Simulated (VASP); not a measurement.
# Sr (I4/mmm) in VASP: a series of runs

Runs on Sr. Level: LDA. Tasks: single point.

All numbers are computed with VASP 6.6.1; they aren't measurements. Logs are shortened: lines on timing, memory, paths and dates and some standing lists are left out, and cuts for length are marked.

### Step 1. The cell of the first run

Symmetry: I4/mmm, No. 139, tetragonal system. The conventional cell has a = 4.389 Å, b = 4.389 Å, c = 6.085 Å, α = 90.00°, β = 90.00°, γ = 90.00°. Within 5.7 Å of Sr (site symmetry 4/mmm) lie 12 Sr at 4.35 to 4.39 Å.

### Step 2. Single point, LDA (equal xx and yy strain of +2 %)

File INCAR:

```
SYSTEM = Sr
  PREC = Accurate
  ENCUT = 520
  EDIFF = 1E-6
  ISMEAR = -1
  SIGMA = 0.08
  LREAL = .False.
  LASPH = .True.
  NELM = 60
  ALGO = Normal
  ISIF = 2
  LWAVE = .False.
  LCHARG = .False.
  NBANDS = 11
```

File KPOINTS:

```
Automatic mesh
0
Gamma
  10 10 10
  0 0 0
```

File POSCAR:

```
Sr
1.0
    0.0000000000      3.1031970000      3.0423500000
    3.1031970000      0.0000000000      3.0423500000
    3.1031970000      3.1031970000      0.0000000000
Sr
1
Direct
    0.0000000000      0.0000000000      0.0000000000
```

Potentials or basis: VASP PAW LDA potentials, release 64 (Sr_sv).

Command:

```bash
$ cat potpaw_LDA.64/Sr_sv/POTCAR > POTCAR
$ mpirun -np 1 vasp_std > vasp.out
```

OUTCAR:

```text
SYSTEM = Sr
   PREC = Accurate
   ENCUT = 520
   EDIFF = 1E-6
   ISMEAR = -1
   LREAL = .False.
   LASPH = .True.
   NELM = 60
   ISIF = 2

 ion  position               nearest neighbor table
   1  0.000  0.000  0.000-

  LATTYP: Found a body centered tetragonal cell.
 ALAT       =     4.3885832841
 C/A-ratio  =     1.3864838847

  Lattice vectors:

 A1 = (   0.0000000000,  -3.1031970000,  -3.0423500000)
 A2 = (   0.0000000000,   3.1031970000,  -3.0423500000)
 A3 = (   3.1031970000,   0.0000000000,   3.0423500000)

Analysis of symmetry for initial positions (statically):
=====================================================================
 Subroutine PRICEL returns:
 Original cell was already a primitive cell.

 Routine SETGRP: Setting up the symmetry group for a
 body centered tetragonal supercell.

 Subroutine GETGRP returns: Found 16 space group operations
 (whereof 16 operations were pure point group operations)
 out of a pool of 16 trial point group operations.

The static configuration has the point symmetry D_4h.

Analysis of symmetry for dynamics (positions and initial velocities):
=====================================================================
 Subroutine PRICEL returns:
 Original cell was already a primitive cell.

 Routine SETGRP: Setting up the symmetry group for a
 body centered tetragonal supercell.

 Subroutine GETGRP returns: Found 16 space group operations
 (whereof 16 operations were pure point group operations)
 out of a pool of 16 trial point group operations.

The dynamic configuration has the point symmetry D_4h.

 Subroutine INISYM returns: Found 16 space group operations
 (whereof 16 operations are pure point group operations),
 and found     1 'primitive' translations

----------------------------------------------------------------------------------------

                                     Primitive cell

  volume of cell :      58.5946

  direct lattice vectors                    reciprocal lattice vectors
     0.000000000  3.103197000  3.042350000    -0.161124157  0.161124157  0.164346640
     3.103197000  0.000000000  3.042350000     0.161124157 -0.161124157  0.164346640
     3.103197000  3.103197000  0.000000000     0.161124157  0.161124157 -0.164346640

  length of vectors
     4.345770949  4.345770949  4.388583284     0.280948048  0.280948048  0.280948048

  position of ions in fractional coordinates (direct lattice)
     0.000000000  0.000000000  0.000000000

  ion indices of the primitive-cell ions
   primitive index   ion index
                 1           1

----------------------------------------------------------------------------------------

 KPOINTS: Automatic mesh

Automatic generation of k-mesh.
 Grid dimensions read from file:
 generate k-points for:   10   10   10

 Generating k-lattice:

  Cartesian coordinates                     Fractional coordinates (reciprocal lattice)
    -0.016112416  0.016112416  0.016434664     0.100000000 -0.000000000  0.000000000
     0.016112416 -0.016112416  0.016434664    -0.000000000  0.100000000  0.000000000
     0.016112416  0.016112416 -0.016434664     0.000000000  0.000000000  0.100000000

  Length of vectors
     0.028094805  0.028094805  0.028094805

  Shift w.r.t. Gamma in fractional coordinates (k-lattice)
     0.000000000  0.000000000  0.000000000

 Subroutine IBZKPT returns following result:
 ===========================================

 Found    102 irreducible k-points:

 Following reciprocal coordinates:
            Coordinates               Weight
  0.000000  0.000000  0.000000      1.000000
  0.100000 -0.000000  0.000000      8.000000
  0.200000 -0.000000  0.000000      8.000000
  0.300000 -0.000000  0.000000      8.000000
  0.400000 -0.000000  0.000000      8.000000
  0.500000 -0.000000  0.000000      4.000000
[... 16 lines left out ...]
  0.300000  0.300000  0.000000      2.000000
  0.400000  0.300000  0.000000      8.000000
 [... further k-points ...]
   k-points           NKPTS =    102   k-points in BZ     NKDIM =    102   number of bands    NBANDS=     11
   number of dos      NEDOS =    301   number of ions     NIONS =      1
   total plane-waves  NPLWV =  36864
   dimension x,y,z NGX =    32 NGY =   32 NGZ =   36
   dimension x,y,z NGXF=    64 NGYF=   64 NGZF=   72
   ions per type =               1
   NGX,Y,Z   is equivalent  to a cutoff of  12.24, 12.24, 13.64 a.u.
   NGXF,Y,Z  is equivalent  to a cutoff of  24.48, 24.48, 27.27 a.u.
 SYSTEM =  Sr
   PREC   = accura    normal or accurate (medium, high low for compatibility)
   ISTART =      0    job   : 0-new  1-cont  2-samecut
   ICHARG =      2    charge: 1-file 2-atom 10-const
   ISPIN  =      1    spin polarized calculation?
   LNONCOLLINEAR =      F non collinear calculations
   LSORBIT =      F    spin-orbit coupling
   LASPH  =      T    aspherical Exc in radial PAW
   ENCUT  =  520.0 eV  38.22 Ry    6.18 a.u.   8.08  8.08  8.16*2*pi/ulx,y,z
   NELM   =     60;   NELMIN=  2; NELMDL= -5     # of ELM steps
   EDIFF  = 0.1E-05   stopping-criterion for ELM
   LREAL  =      F    real-space projection
   EDIFFG = 0.1E-04   stopping-criterion for IOM
   NSW    =      0    number of steps for IOM
   IBRION =     -1    ionic relax: 0-MD 1-quasi-New 2-CG
   NFREE  =      0    steps in history (QN), initial steepest desc. (CG)
   ISIF   =      2    stress and relaxation
   ISYM   =      2    0-nonsym 1-usesym 2-fastsym
   POTIM  = 0.5000    time-step for ionic-motion
   TEBEG  =    0.0;   TEEND  =   0.0 temperature during run
   PSTRESS=    0.0 pullay stress
   NELECT =      10.0000    total number of electrons
   NUPDOWN=      -1.0000    fix difference up-down
   EMIN   =  10.00;   EMAX   =-10.00  energy-range for DOS
   EFERMI =   0.00;   METHOD = LEGACY
   ISMEAR =    -1;   SIGMA  =   0.08  broadening in eV -4-tet -1-fermi 0-gaus
   EFERMI_NEDOS =   21; number of points for ismear=-14 and -15
   IALGO  =     38    algorithm
   IMIX   =      4    mixing-type and parameters
     AMIX     =   0.40;   BMIX     =  1.00
     AMIX_MAG =   1.60;   BMIX_MAG =  1.00
  volume/ion in A,a.u.               =      58.59       395.42
  Fermi-wavevector in a.u.,A,eV,Ry     =   0.908076  1.716015 11.219392  0.824602
  Thomas-Fermi vector in A             =   2.031959
   LORBIT       =      0    0 simple, 1 ext, 2 COOP (PROOUT), +10 PAW based schemes
   GGA     = CA    functional components
   LHFCALC =     F    Hartree Fock is set to
   AEXX    =    0.0000 exact exchange contribution
   IVDW    =     0    specifies the selected vdW correction
   LEPSILON=     F    determine dielectric tensor
   LRPA    =     F    only Hartree local field effects (RPA)
 non-spin polarized calculation
  energy-cutoff  :      520.00
  volume of cell :       58.59
 maximum number of plane-waves:      1596
   NGX = 17   NGY = 17   NGZ = 17

 number of electron      10.0000000 magnetization

 Free energy of the ion-electron system (eV)
  ---------------------------------------------------
  ext. energy  EPLUGINS =         0.00000000
  ---------------------------------------------------
  free energy    TOTEN  =        -1.84363370 eV

  energy without entropy =       -1.81492180  energy(sigma->0) =       -1.82927775

 E-fermi :   1.2108     XC(G=0):  -7.3615

 val. band max:        1.1947424608   @ k =  -0.2000   0.5000   0.3000
 cond. band min:       1.2190514903   @ k =  -0.3000   0.2000   0.5000
 fundamental gap:      0.0243090295
 Fermi energy:         1.2107858086

 k-point     1 :       0.0000    0.0000    0.0000
  band No.  band energies     occupation
      1     -35.3757      2.00000
      2     -17.3685      2.00000
      3     -17.3685      2.00000
      4     -17.3673      2.00000
      5      -2.3520      2.00000
      6       3.3480      0.00000
      7       3.3480      0.00000
      8       3.4470      0.00000
      9       4.6531      0.00000
     10       4.8042      0.00000
     11       8.2013      0.00000

 k-point     2 :       0.1000   -0.0000    0.0000
  band No.  band energies     occupation
      1     -35.3747      2.00000
      2     -17.3837      2.00000
      3     -17.3709      2.00000
      4     -17.3696      2.00000
      5      -2.1998      2.00000
      6       3.1589      0.00000
      7       3.4151      0.00000
      8       3.4891      0.00000
      9       4.5774      0.00000
     10       4.7139      0.00000
     11       8.5681      0.00000

 k-point     3 :       0.2000   -0.0000    0.0000
  band No.  band energies     occupation
      1     -35.3721      2.00000
      2     -17.4242      2.00000
      3     -17.3770      2.00000
      4     -17.3746      2.00000
      5      -1.7627      2.00000
      6       2.6734      0.00000
      7       3.5004      0.00000
      8       3.5936      0.00000
      9       4.5497      0.00000
     10       4.6352      0.00000
     11       8.1945      0.00000

 k-point     4 :       0.3000   -0.0000    0.0000
  band No.  band energies     occupation
      1     -35.3688      2.00000
      2     -17.4735      2.00000
      3     -17.3847      2.00000
      4     -17.3808      2.00000
      5      -1.1049      2.00000
      6       2.1241      0.00002
      7       3.4021      0.00000
      8       3.5219      0.00000
      9       4.8869      0.00000
     10       4.9062      0.00000
     11       7.2859      0.00000
[... 239 lines left out ...]
 k-point    22 :      -0.2000    0.2000    0.0000
  band No.  band energies     occupation
      1     -35.3677      2.00000
      2     -17.4624      2.00000
      3     -17.4131      2.00000
      4     -17.3842      2.00000
      5      -0.8832      2.00000
      6       2.2407      0.00001
      7       2.9139      0.00000
      8       3.8535      0.00000
      9       4.1316      0.00000
     10       5.5318      0.00000
     11       7.5872      0.00000

 k-point    23 :       0.3000    0.3000    0.0000
  band No.  band energies     occupation
      1     -35.3661      2.00000
      2     -17.4689      2.00000
      3     -17.4095      2.00000
      4     -17.4095      2.00000
      5      -0.6675      2.00000
      6       2.0127      0.00009
      7       2.8954      0.00000
      8       4.2594      0.00000
      9       4.2594      0.00000
     10       5.2825      0.00000
     11       8.6563      0.00000

 k-point    24 :       0.4000    0.3000    0.0000
  band No.  band energies     occupation
      1     -35.3639      2.00000
      2     -17.4907      2.00000
      3     -17.4206      2.00000
      4     -17.4166      2.00000
      5      -0.1100      2.00000
      6       1.7944      0.00136
      7       2.5399      0.00000
      8       4.3913      0.00000
      9       4.7256      0.00000
     10       5.5984      0.00000
     11       7.0971      0.00000

 [... further k-points ...]

------------------------ aborting loop because EDIFF is reached ----------------------------------------

  FORCE on cell =-STRESS in cart. coord.  units (eV):
  Direction    XX          YY          ZZ          XY          YZ          ZX
  --------------------------------------------------------------------------------------
  -------------------------------------------------------------------------------------
  Total       -0.6886488     -0.6886488     -0.6572031      0.0000000     -0.0000000     -0.0000000
  in kB      -18.8300079    -18.8300079    -17.9701756      0.0000000     -0.0000000     -0.0000000
  external PRESSURE =     -18.5433972 kB  Pullay stress =       0.0000000 kB

 VOLUME and BASIS-vectors are now :
 -----------------------------------------------------------------------------
  energy-cutoff  :      520.00
  volume of cell :       58.59
      direct lattice vectors                 reciprocal lattice vectors
     0.000000000  3.103197000  3.042350000    -0.161124157  0.161124157  0.164346640
     3.103197000  0.000000000  3.042350000     0.161124157 -0.161124157  0.164346640
     3.103197000  3.103197000  0.000000000     0.161124157  0.161124157 -0.164346640

 POSITION                                       TOTAL-FORCE (eV/Angst)
 -----------------------------------------------------------------------------------
      0.00000      0.00000      0.00000         0.000000      0.000000      0.000000
 -----------------------------------------------------------------------------------
    total drift:                                0.000000      0.000000      0.000000

  FREE ENERGIE OF THE ION-ELECTRON SYSTEM (eV)
  ---------------------------------------------------
  free  energy   TOTEN  =        -1.8436337042 eV

  energy  without entropy=       -1.8149217975  energy(sigma->0) =       -1.82927775
```

It took 30 s on 1 thread of Intel Xeon 8481C, shared host; peak memory 0.2 GiB.

Results:

```yaml
Free_energy: -1.8436 eV
Pressure: -1.9 GPa
Band_gap_on_the_k_mesh: zero (bands 5 and 6 overlap by 0.05 eV)
```

Levels at points of the mesh, in eV from the Fermi level:
```csv
k point,band 3,band 4,band 5,band 6,band 7,band 8
"(0.00, 0.00, 0.00)",-18.58,-18.58,-3.56,2.14,2.14,2.24
"(0.50, 0.00, 0.00)",-18.60,-18.60,-1.14,0.06,1.97,2.10
"(0.50, 0.50, 0.00)",-18.64,-18.64,-0.56,0.31,1.07,4.48
"(0.50, 0.00, 0.50)",-18.64,-18.63,-0.62,0.35,0.92,4.48
```

Caveat: the cell differs from its parent crystal (equal xx and yy strain of +2 %).

### Step 3. Single point, LDA (zz strain of -2 %)

File INCAR:

```
PREC = Accurate
ENCUT = 520
EDIFF = 1E-6
ISMEAR = -1
SIGMA = 0.08
LREAL = F
LASPH = T
NELM = 60
ALGO = Normal
ISIF = 2
LWAVE = F
LCHARG = T
GGA = CA
LELF = T
LVHAR = T
NBANDS = 11
```

File KPOINTS:

```
regular mesh
0
Gamma
  10 10 10
```

File POSCAR:

```
Sr
1.0
    0.0000000000      3.0423500000      2.9815030000
    3.0423500000      0.0000000000      2.9815030000
    3.0423500000      3.0423500000      0.0000000000
Sr
1
Direct
    0.0000000000      0.0000000000      0.0000000000
```

Potentials or basis: VASP PAW LDA potentials, release 64 (Sr_sv).

Command:

```bash
$ cat potpaw_LDA.64/Sr_sv/POTCAR > POTCAR
$ mpirun -np 1 vasp_std > vasp.out
```

Run time: 27 s. Hardware: 1 thread of Intel Xeon (Emerald Rapids), shared host; peak memory 0.19 GiB.

The run converged. Its results:

- Free energy: -1.8782 eV
- Pressure: -1.4 GPa
- Band gap on the k mesh: zero (bands 5 and 6 overlap by 0.05 eV)

Stress tensor (GPa, compression positive):
```
-1.42  0.00  0.00
 0.00 -1.42  0.00
 0.00  0.00 -1.33
```

Levels at points of the mesh, in eV from the Fermi level:
```tsv
k point	band 1	band 2	band 3	band 4	band 5	band 6	band 7	band 8	band 9	band 10
(0.00, 0.00, 0.00)	-36.47	-18.46	-18.46	-18.46	-3.66	2.19	2.19	2.30	3.59	3.75
(0.50, 0.00, 0.00)	-36.46	-18.66	-18.49	-18.48	-1.18	0.12	2.02	2.15	4.67	4.75
(0.50, 0.50, 0.00)	-36.45	-18.64	-18.54	-18.54	-0.63	0.26	1.20	4.71	5.01	5.01
(0.50, 0.00, 0.50)	-36.46	-18.64	-18.53	-18.52	-0.69	0.30	1.03	4.71	4.95	5.07
```

Caveat: the cell differs from its parent crystal (zz strain of -2 %).

### Step 4. Single point, LDA (zz strain of +2 %)

File INCAR:

```
  ALGO = Normal
  EDIFF = 1E-6
  ENCUT = 520
  GGA = CA
  ISIF = 2
  ISMEAR = -1
  LASPH = T
  LCHARG = T
  LELF = T
  LREAL = F
  LVHAR = T
  LWAVE = F
  NBANDS = 11
  NELM = 100
  PREC = Accurate
  SIGMA = 0.08
```

File KPOINTS:

```
k-points
0
Gamma
  10 10 10
```

File POSCAR:

```
Sr
1.0
    0.0000000000      3.0423500000      3.1031970000
    3.0423500000      0.0000000000      3.1031970000
    3.0423500000      3.0423500000      0.0000000000
Sr
1
Direct
    0.0000000000      0.0000000000      0.0000000000
```

Command:

```bash
$ cat potpaw_LDA.64/Sr_sv/POTCAR > POTCAR
$ mpirun -np 1 vasp_std > vasp.out
```

Run time: 23 s. Hardware: 1 thread of Intel Xeon 8481C, shared host; peak memory 0.19 GiB.

It converged, with:

| Item | Value |
| --- | --- |
| Free energy | -1.8563 eV |
| Pressure | -1.7 GPa |
| Band gap on the k mesh | zero (bands 5 and 6 overlap by 0.05 eV) |

Stress tensor (GPa, compression positive):
```
-1.68  0.00  0.00
 0.00 -1.68  0.00
 0.00  0.00 -1.78
```

Levels at points of the mesh, in eV from the Fermi level:
```
           k point  band 1  band 2  band 3  band 4  band 5  band 6  band 7  band 8  band 9  band 10
(0.00, 0.00, 0.00)  -36.55  -18.54  -18.54  -18.54   -3.60    2.12    2.22    2.22    3.49     3.65
(0.50, 0.00, 0.00)  -36.54  -18.71  -18.57  -18.56   -1.15    0.08    1.99    2.12    4.53     4.59
(0.50, 0.50, 0.00)  -36.53  -18.70  -18.60  -18.60   -0.66    0.35    0.90    4.58    4.84     4.84
(0.50, 0.00, 0.50)  -36.53  -18.70  -18.61  -18.60   -0.60    0.31    1.06    4.55    4.79     4.90
```

Caveat: the cell differs from its parent crystal (zz strain of +2 %).

### Step 5. The runs side by side

```csv
cell,gap on the mesh (eV),pressure (GPa)
"a = 4.346, b = 4.346, c = 4.389 Å, angles 59.7, 59.7, 60.7°, 1 atom",none,-1.9
"a = 4.260, b = 4.260, c = 4.303 Å, angles 59.7, 59.7, 60.7°, 1 atom",none,-1.4
"a = 4.346, b = 4.346, c = 4.303 Å, angles 60.3, 60.3, 59.3°, 1 atom",none,-1.7
```

Alike in all rows: task single point; level LDA; potentials or basis VASP PAW LDA potentials, release 64 (Sr_sv); no spin polarisation; k mesh 10 × 10 × 10; cutoff (eV) 520; smearing fermi-dirac 0.08 eV.

Total energies depend on the potentials used, so only differences within one code and one set of settings carry meaning.

The gap in the log of VASP goes by the Fermi energy; the results here count the filled bands.